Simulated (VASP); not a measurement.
## Cd3TeO2: single point with PBE

Cd3TeO2:

```
Cd Te O
1.0
     3.33876    1.92764    4.82368
    -3.33876    1.92764    4.82368
     0.00000   -3.85527    4.82368
Cd Te O
3 1 2
Direct
  0.50000 0.00000 0.00000
  0.00000 0.50000 0.00000
  0.00000 0.00000 0.50000
  0.00000 0.00000 0.00000
  0.23102 0.23102 0.23102
  0.76898 0.76898 0.76898
```

The cell was generated, and may not be a known phase.

```
Program                : VASP 6.6.1
Task                   : single point
Functional             : PBE
Potentials or basis    : VASP PAW PBE potentials, release 64 (Cd, Te, O)
Cutoff                 : 520 eV
k mesh                 : 6 × 6 × 6
Occupations            : gaussian, width 0.1 eV
Spin                   : no spin polarisation
Dipole correction      : no
Further INCAR settings : ALGO = Normal; EDIFF = 1e-07; NBANDS = 36
```

```json
{
  "Pressure": "0.5 GPa",
  "Largest force": "0.187 eV/Å",
  "Band gap on the k mesh": "0.45 eV (least direct gap 1.12 eV)"
}
```

Forces in eV/Å, atoms in the order of the input:
```
Cd   0.000  0.000  0.000
Cd   0.000  0.000  0.000
Cd   0.000  0.000  0.000
Te   0.000  0.000  0.000
O    0.000  0.000  0.187
O    0.000  0.000 -0.187
```

Stress tensor (GPa, compression positive):
```
0.52 0.00 0.00
0.00 0.52 0.00
0.00 0.00 0.41
```

Levels at points of the mesh, in eV from the valence-band top:
```tsv
k point	band 24	band 25	band 26	band 27	band 28	band 29	band 30	band 31
(0.00, 0.00, 0.00)	-2.06	-1.32	-1.32	-0.67	0.45	3.38	3.38	3.85
(0.50, 0.00, 0.00)	-1.87	-1.11	-0.80	-0.23	1.41	3.01	3.03	4.22
(0.50, 0.50, 0.00)	-1.97	-1.24	-0.13	0.00	1.88	2.71	3.47	4.40
(0.50, 0.50, 0.50)	-2.17	-0.13	-0.01	-0.01	2.72	2.72	2.90	4.05
```

It took 2.7 min on 1 thread of AMD EPYC 9R45 96-Core Processor (Zen 5), on a shared host, peak memory 0.4 GiB.

Caveat: semilocal functionals underestimate gaps, and a narrow one can read as zero; spin-orbit coupling is left out, which moves the levels of the heavy elements. A k mesh can miss the band edges.
